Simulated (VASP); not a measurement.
Input of a VASP 6.6.1 run:

File POSCAR:

```
Cr
1.0
   -1.4149597590      1.4149597590      1.4149597590
    1.4149597590     -1.4149597590      1.4149597590
    1.4149597590      1.4149597590     -1.4149597590
Cr
1
Direct
    0.0000000000      0.0000000000      0.0000000000
```

INCAR.step1

```
SYSTEM = Cr
  ALGO = Normal
  EDIFF = 1E-5
  ENCUT = 550
  GGA = PE
  GGA_COMPAT = .FALSE.
  ISMEAR = 1
  LASPH = .TRUE.
  LCHARG = .FALSE.
  LREAL = .FALSE.
  LWAVE = .TRUE.
  NBANDS = 12
  NELM = 120
  PREC = Accurate
  SIGMA = 1.0
```

File INCAR.step2:

```
SYSTEM = Cr
  ALGO = Normal
  EDIFF = 1E-6
  ENCUT = 550
  GGA_COMPAT = .FALSE.
  ISIF = 2
  ISMEAR = 1
  ISTART = 1
  LASPH = .TRUE.
  LCHARG = .FALSE.
  LMIXTAU = .TRUE.
  LREAL = .FALSE.
  LWAVE = .FALSE.
  METAGGA = R2SCAN
  NBANDS = 12
  NELM = 120
  PREC = Accurate
  SIGMA = 1.0
```

File KPOINTS:

```
k-points
0
G
  15 15 15
  0 0 0
```

Potentials or basis: VASP PAW PBE potentials, release 64 (Cr_pv).

Launch:

```bash
$ cat potpaw_PBE.64/Cr_pv/POTCAR > POTCAR
$ cp INCAR.step1 INCAR
$ mpirun -np 1 vasp_std > vasp.out
$ cp INCAR.step2 INCAR
$ mpirun -np 1 vasp_std > vasp.out
```

Question: Estimate the band gap on the k mesh.

Answer: Zero (band 6 reaches 13.60 eV, above the bottom of band 7 at 10.19 eV).

Question: What does it give for the pressure?

Answer: -1.7 GPa.

Caveat: the PAW data sets were made with another functional, which shifts forces and pressure a little; the run has no spin polarisation. Spin polarisation is off, so any magnetic state and its effect on volume and gap are missing.

Run time: the r2SCAN single point behind this took 24 s of wall time on one MPI rank of Intel Xeon 6975P-C (Granite Rapids). The host was shared with other jobs, which can slow a run.
